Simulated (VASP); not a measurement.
# TaSiO4 (P-43m) in VASP: single point with PBE

Aim: the single point of TaSiO4 with PBE.

All numbers are computed with VASP 6.6.1; they aren't measurements. Logs are shortened: lines on timing, memory, paths and dates and some standing lists are left out, and cuts for length are marked.

## (1) The cell of the first run

It takes space group P-43m (No. 215, cubic). The conventional cell has a = 4.166 Å, b = 4.166 Å, c = 4.166 Å, α = 90.00°, β = 90.00°, γ = 90.00°. Ta (site symmetry -43m) has 4 O at 1.70 Å within 2.3 Å. Within 2.5 Å of Si (site symmetry -43m) lie 4 O at 1.91 Å. O (site symmetry 3m) has 1 Ta at 1.70 Å and 1 Si at 1.91 Å within 2.3 Å.

The cell was generated, and may not be a known phase.

## (2) Single point, PBE

INCAR

```
SYSTEM = TaSiO4
ALGO = Normal ; EDIFF = 1E-6
ENCUT = 600 ; GGA = PE
GGA_COMPAT = .FALSE. ; ISIF = 2
ISMEAR = 0 ; LASPH = .TRUE.
LCHARG = .TRUE. ; LELF = .TRUE.
LREAL = .FALSE. ; LVHAR = .TRUE.
LWAVE = .FALSE. ; NBANDS = 28
NELM = 120 ; PREC = Accurate
SIGMA = 0.1
```

KPOINTS

```
k-points
0
G
  4 4 4
  0 0 0
```

POSCAR

```
TaSiO4
1.0
    4.1664383700      0.0000000000      0.0000000000
    0.0000000000      4.1664383700      0.0000000000
    0.0000000000      0.0000000000      4.1664383700
Ta Si O
1 1 4
Direct
    0.0000000000      0.0000000000      0.0000000000
    0.5000000000      0.5000000000      0.5000000000
    0.2358587600      0.2358587600      0.2358587600
    0.7641412400      0.7641412400      0.2358587600
    0.7641412400      0.2358587600      0.7641412400
    0.2358587600      0.7641412400      0.7641412400
```

Potentials or basis: VASP PAW PBE potentials, release 64 (Ta_pv, Si, O).

On the command line:

```bash
> cat potpaw_PBE.64/Ta_pv/POTCAR potpaw_PBE.64/Si/POTCAR potpaw_PBE.64/O/POTCAR > POTCAR
> mpirun -np 1 vasp_std > vasp.out
```

OUTCAR:

```text
SYSTEM = TaSiO4
   EDIFF = 1E-6
   ENCUT = 600
   GGA = PE
   ISIF = 2
   ISMEAR = 0
   LASPH = .TRUE.
   LREAL = .FALSE.
   NELM = 120
   PREC = Accurate

 ion  position               nearest neighbor table
   1  0.000  0.000  0.000-   3 1.70   4 1.70   5 1.70   6 1.70
   2  0.500  0.500  0.500-   3 1.91   4 1.91   5 1.91   6 1.91
   3  0.236  0.236  0.236-   1 1.70   2 1.91
   4  0.764  0.764  0.236-   1 1.70   2 1.91
   5  0.764  0.236  0.764-   1 1.70   2 1.91
   6  0.236  0.764  0.764-   1 1.70   2 1.91

  LATTYP: Found a simple cubic cell.
 ALAT       =     4.1664383700

  Lattice vectors:

 A1 = (   4.1664383700,   0.0000000000,   0.0000000000)
 A2 = (   0.0000000000,   4.1664383700,   0.0000000000)
 A3 = (   0.0000000000,   0.0000000000,   4.1664383700)

Analysis of symmetry for initial positions (statically):
=====================================================================
 Subroutine PRICEL returns:
 Original cell was already a primitive cell.

 Routine SETGRP: Setting up the symmetry group for a
 simple cubic supercell.

 Subroutine GETGRP returns: Found 24 space group operations
 (whereof 24 operations were pure point group operations)
 out of a pool of 48 trial point group operations.

The static configuration has the point symmetry T_d .

Analysis of symmetry for dynamics (positions and initial velocities):
=====================================================================
 Subroutine PRICEL returns:
 Original cell was already a primitive cell.

 Routine SETGRP: Setting up the symmetry group for a
 simple cubic supercell.

 Subroutine GETGRP returns: Found 24 space group operations
 (whereof 24 operations were pure point group operations)
 out of a pool of 48 trial point group operations.

The dynamic configuration has the point symmetry T_d .

 Subroutine INISYM returns: Found 24 space group operations
 (whereof 24 operations are pure point group operations),
 and found     1 'primitive' translations

----------------------------------------------------------------------------------------

                                     Primitive cell

  volume of cell :      72.3261

  direct lattice vectors                    reciprocal lattice vectors
     4.166438370  0.000000000  0.000000000     0.240013151  0.000000000  0.000000000
     0.000000000  4.166438370  0.000000000     0.000000000  0.240013151  0.000000000
     0.000000000  0.000000000  4.166438370     0.000000000  0.000000000  0.240013151

  length of vectors
     4.166438370  4.166438370  4.166438370     0.240013151  0.240013151  0.240013151

  position of ions in fractional coordinates (direct lattice)
     0.000000000  0.000000000  0.000000000
     0.500000000  0.500000000  0.500000000
     0.235858760  0.235858760  0.235858760
     0.764141240  0.764141240  0.235858760
     0.764141240  0.235858760  0.764141240
     0.235858760  0.764141240  0.764141240

  ion indices of the primitive-cell ions
   primitive index   ion index
                 1           1
                 2           2
                 3           3
                 4           4
                 5           5
                 6           6

----------------------------------------------------------------------------------------

 KPOINTS: k-points

Automatic generation of k-mesh.
 Grid dimensions read from file:
 generate k-points for:    4    4    4

 Generating k-lattice:

  Cartesian coordinates                     Fractional coordinates (reciprocal lattice)
     0.060003288  0.000000000  0.000000000     0.250000000  0.000000000  0.000000000
     0.000000000  0.060003288  0.000000000     0.000000000  0.250000000  0.000000000
     0.000000000  0.000000000  0.060003288     0.000000000  0.000000000  0.250000000

  Length of vectors
     0.060003288  0.060003288  0.060003288

  Shift w.r.t. Gamma in fractional coordinates (k-lattice)
     0.000000000  0.000000000  0.000000000

 Subroutine IBZKPT returns following result:
 ===========================================

 Found     10 irreducible k-points:

 Following reciprocal coordinates:
            Coordinates               Weight
  0.000000  0.000000  0.000000      1.000000
  0.250000  0.000000  0.000000      6.000000
  0.500000  0.000000  0.000000      3.000000
  0.250000  0.250000  0.000000     12.000000
  0.500000  0.250000  0.000000     12.000000
  0.500000  0.500000  0.000000      3.000000
  0.250000  0.250000  0.250000      8.000000
  0.500000  0.250000  0.250000     12.000000
  0.500000  0.500000  0.250000      6.000000
  0.500000  0.500000  0.500000      1.000000
   k-points           NKPTS =     10   k-points in BZ     NKDIM =     10   number of bands    NBANDS=     28
   number of dos      NEDOS =    301   number of ions     NIONS =      6
   total plane-waves  NPLWV =  46656
   dimension x,y,z NGX =    36 NGY =   36 NGZ =   36
   dimension x,y,z NGXF=    72 NGYF=   72 NGZF=   72
   ions per type =               1   1   4
   NGX,Y,Z   is equivalent  to a cutoff of  14.36, 14.36, 14.36 a.u.
   NGXF,Y,Z  is equivalent  to a cutoff of  28.73, 28.73, 28.73 a.u.
 SYSTEM =  TaSiO4
   PREC   = accura    normal or accurate (medium, high low for compatibility)
   ISTART =      0    job   : 0-new  1-cont  2-samecut
   ICHARG =      2    charge: 1-file 2-atom 10-const
   ISPIN  =      1    spin polarized calculation?
   LNONCOLLINEAR =      F non collinear calculations
   LSORBIT =      F    spin-orbit coupling
   LASPH  =      T    aspherical Exc in radial PAW
   ENCUT  =  600.0 eV  44.10 Ry    6.64 a.u.   8.32  8.32  8.32*2*pi/ulx,y,z
   NELM   =    120;   NELMIN=  2; NELMDL= -5     # of ELM steps
   EDIFF  = 0.1E-05   stopping-criterion for ELM
   LREAL  =      F    real-space projection
   EDIFFG = 0.1E-04   stopping-criterion for IOM
   NSW    =      0    number of steps for IOM
   IBRION =     -1    ionic relax: 0-MD 1-quasi-New 2-CG
   NFREE  =      0    steps in history (QN), initial steepest desc. (CG)
   ISIF   =      2    stress and relaxation
   ISYM   =      2    0-nonsym 1-usesym 2-fastsym
   POTIM  = 0.5000    time-step for ionic-motion
   TEBEG  =    0.0;   TEEND  =   0.0 temperature during run
   PSTRESS=    0.0 pullay stress
   NELECT =      39.0000    total number of electrons
   NUPDOWN=      -1.0000    fix difference up-down
   EMIN   =  10.00;   EMAX   =-10.00  energy-range for DOS
   EFERMI =   0.00;   METHOD = LEGACY
   ISMEAR =     0;   SIGMA  =   0.10  broadening in eV -4-tet -1-fermi 0-gaus
   EFERMI_NEDOS =   21; number of points for ismear=-14 and -15
   IALGO  =     38    algorithm
   IMIX   =      4    mixing-type and parameters
     AMIX     =   0.40;   BMIX     =  1.00
     AMIX_MAG =   1.60;   BMIX_MAG =  1.00
  volume/ion in A,a.u.               =      12.05        81.35
  Fermi-wavevector in a.u.,A,eV,Ry     =   1.332492  2.518046 24.157634  1.775536
  Thomas-Fermi vector in A             =   2.461423
   LORBIT       =      0    0 simple, 1 ext, 2 COOP (PROOUT), +10 PAW based schemes
   GGA     = PE    functional components
   LHFCALC =     F    Hartree Fock is set to
   AEXX    =    0.0000 exact exchange contribution
   IVDW    =     0    specifies the selected vdW correction
   LEPSILON=     F    determine dielectric tensor
   LRPA    =     F    only Hartree local field effects (RPA)
 non-spin polarized calculation
 Gauss-broadening in eV      SIGMA  =   0.10
  energy-cutoff  :      600.00
  volume of cell :       72.33
 maximum number of plane-waves:      2469
 NGX is ok and might be reduce to    36

 number of electron      38.9999998 magnetization

 Free energy of the ion-electron system (eV)
  ---------------------------------------------------
  ext. energy  EPLUGINS =         0.00000000
  ---------------------------------------------------
  free energy    TOTEN  =       -46.10108044 eV

  energy without entropy =      -46.08633033  energy(sigma->0) =      -46.09370538

 E-fermi :   5.9786     XC(G=0): -10.5834

 val. band max:        5.9154023361   @ k =   0.2500   0.2500   0.2500
 cond. band min:       6.0157604799   @ k =   0.5000   0.2500   0.0000
 fundamental gap:      0.1003581438
 Fermi energy:         5.9786229347

 k-point     1 :       0.0000    0.0000    0.0000
  band No.  band energies     occupation
      1     -30.5742      2.00000
      2     -30.5742      2.00000
      3     -30.5742      2.00000
      4     -15.7266      2.00000
      5     -13.8418      2.00000
      6     -13.8418      2.00000
[... 20 lines left out ...]
     27      12.1059      0.00000
     28      12.1059      0.00000

 k-point     2 :       0.2500    0.0000    0.0000
  band No.  band energies     occupation
      1     -30.5852      2.00000
      2     -30.5728      2.00000
      3     -30.5728      2.00000
      4     -15.4750      2.00000
      5     -14.0991      2.00000
      6     -13.8586      2.00000
[... 20 lines left out ...]
     27      13.1611      0.00000
     28      13.1616      0.00000

 k-point     3 :       0.5000    0.0000    0.0000
  band No.  band energies     occupation
      1     -30.5962      2.00000
      2     -30.5715      2.00000
      3     -30.5715      2.00000
      4     -15.0294      2.00000
      5     -14.5513      2.00000
      6     -13.8754      2.00000
[... 20 lines left out ...]
     27      14.5516      0.00000
     28      14.5533      0.00000

 k-point     4 :       0.2500    0.2500    0.0000
  band No.  band energies     occupation
      1     -30.5839      2.00000
      2     -30.5834      2.00000
      3     -30.5716      2.00000
      4     -15.2589      2.00000
      5     -14.1803      2.00000
      6     -13.9680      2.00000
[... 144 lines left out ...]
     27      12.6317      0.00000
     28      13.1426      0.00000

 k-point     9 :       0.5000    0.5000    0.2500
  band No.  band energies     occupation
      1     -30.5910      2.00000
      2     -30.5910      2.00000
      3     -30.5793      2.00000
      4     -14.7530      2.00000
      5     -14.2648      2.00000
      6     -14.1113      2.00000
[... 20 lines left out ...]
     27      11.9256      0.00000
     28      12.5255      0.00000

 k-point    10 :       0.5000    0.5000    0.5000
  band No.  band energies     occupation
      1     -30.5894      2.00000
      2     -30.5894      2.00000
      3     -30.5894      2.00000
      4     -14.7789      2.00000
      5     -14.1351      2.00000
      6     -14.1351      2.00000
[... 20 lines left out ...]
     27      12.3712      0.00000
     28      12.3712      0.00000

------------------------ aborting loop because EDIFF is reached ----------------------------------------

  FORCE on cell =-STRESS in cart. coord.  units (eV):
  Direction    XX          YY          ZZ          XY          YZ          ZX
  --------------------------------------------------------------------------------------
  -------------------------------------------------------------------------------------
  Total       19.4477759     19.4477759     19.4477759     -0.0000000      0.0000000     -0.0000000
  in kB      430.8098635    430.8098635    430.8098635     -0.0000000      0.0000000     -0.0000000
  external PRESSURE =     430.8098635 kB  Pullay stress =       0.0000000 kB

 VOLUME and BASIS-vectors are now :
 -----------------------------------------------------------------------------
  energy-cutoff  :      600.00
  volume of cell :       72.33
      direct lattice vectors                 reciprocal lattice vectors
     4.166438370  0.000000000  0.000000000     0.240013151  0.000000000  0.000000000
     0.000000000  4.166438370  0.000000000     0.000000000  0.240013151  0.000000000
     0.000000000  0.000000000  4.166438370     0.000000000  0.000000000  0.240013151

 POSITION                                       TOTAL-FORCE (eV/Angst)
 -----------------------------------------------------------------------------------
      0.00000      0.00000      0.00000        -0.000000      0.000000      0.000000
      2.08322      2.08322      2.08322        -0.000000      0.000000      0.000000
      0.98269      0.98269      0.98269         6.042954      6.042954      6.042954
      3.18375      3.18375      0.98269        -6.042954     -6.042954      6.042954
      3.18375      0.98269      3.18375        -6.042954      6.042954     -6.042954
      0.98269      3.18375      3.18375         6.042954     -6.042954     -6.042954
 -----------------------------------------------------------------------------------
    total drift:                               -0.000000     -0.000000      0.000000

  FREE ENERGIE OF THE ION-ELECTRON SYSTEM (eV)
  ---------------------------------------------------
  free  energy   TOTEN  =       -46.1010804379 eV

  energy  without entropy=      -46.0863303275  energy(sigma->0) =      -46.09370538
```

Run time: 32 s. Hardware: 1 thread of Intel Xeon (Emerald Rapids), shared host; peak memory 0.21 GiB.

What came out:

```
Free energy            : -46.1011 eV
Pressure               : 43.1 GPa
Largest force          : 10.467 eV/Å
Band gap on the k mesh : zero (an odd number of electrons rules out a gap without spin polarisation)
```

Forces in eV/Å, atoms in the order of the input:
```
Ta   0.000  0.000  0.000
Si   0.000  0.000  0.000
O    6.043  6.043  6.043
O   -6.043 -6.043  6.043
O   -6.043  6.043 -6.043
O    6.043 -6.043 -6.043
```

Levels at points of the mesh, in eV from the Fermi level:
| k point | band 17 | band 18 | band 19 | band 20 | band 21 | band 22 |
| --- | --- | --- | --- | --- | --- | --- |
| (0.00, 0.00, 0.00) | -4.57 | -4.57 | -4.57 | -0.37 | 2.34 | 2.34 |
| (0.50, 0.00, 0.00) | -5.20 | -4.25 | -4.25 | 0.25 | 1.00 | 1.83 |
| (0.50, 0.50, 0.00) | -5.06 | -5.06 | -4.27 | -0.16 | 2.18 | 3.81 |
| (0.50, 0.50, 0.50) | -4.22 | -4.22 | -4.22 | 1.04 | 3.50 | 3.50 |

Caveat: the k points lie up to 0.38 Å⁻¹ apart, too coarse for converged energies and pressures of a metal; spin-orbit coupling is left out, which moves the levels of the heavy elements; an odd number of electrons without spin polarisation forces a metal; a magnetic or distorted state may lie lower.

The gap in the log of VASP goes by the Fermi energy; the results here count the filled bands.